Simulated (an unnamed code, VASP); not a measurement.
Two plane-wave programs on Mg2C

```
C Mg
1.0
     0.00000    2.73751    2.71184
     2.73751    0.00000    2.71184
     2.73751    2.73751    0.00000
C Mg
1 2
Direct
  0.00000 0.00000 0.00000
  0.25000 0.25000 0.25000
  0.75000 0.75000 0.75000
```

Change from the starting cell: epitaxial_xy strain +1.0%.

Alike in both runs: task single point; functional r2SCAN; k mesh 8 × 8 × 8; no spin polarisation.

|  | VASP | unnamed code |
| --- | --- | --- |
| version | VASP 6.6.1 | unnamed code |
| potentials or method | VASP PAW PBE potentials, release 64 (C, Mg) | plane waves, PAW |
| plane-wave cutoff (eV) | 660 | 500 |
| occupations | gaussian, width 0.01 eV | fixed |
| valence electrons in the cell | 8 | 24 |

|  | VASP | unnamed code | unnamed code less VASP |
| --- | --- | --- | --- |
| gap on the k mesh at the Fermi level (eV) | 1.06 | 1.06 | +0.005 |
| pressure (GPa) | -2.4 | -1.9 | +0.50 |
| traceless stress, the component that is largest in VASP (GPa) | 1.85 | 1.84 | -0.009 |

VASP's potentials were made for PBE, not for r2SCAN. VASP's potentials hold 8 valence electrons a cell and the unnamed code's 24, so a difference there can come from the potentials and not from the codes.

Cost of the runs:

|  | VASP | unnamed code |
| --- | --- | --- |
| wall time | not given | 6.7 s |
| run on | 1 core | 4 threads |
| processor | Intel Xeon 6975P-C (Granite Rapids) | not recorded |
| launch command | `mpirun -np 1 vasp_std > vasp.out` | `dft run input.yaml --threads 4 --pin off --max-ram 3686MiB --backend cpu --events-out ev --progress --plain --runs-dir out` |

Each time is that of a single run on a host shared with other jobs, which can slow it. A time includes anything else that the run computed. The unnamed code was a development build. These times show the scale of the cost.
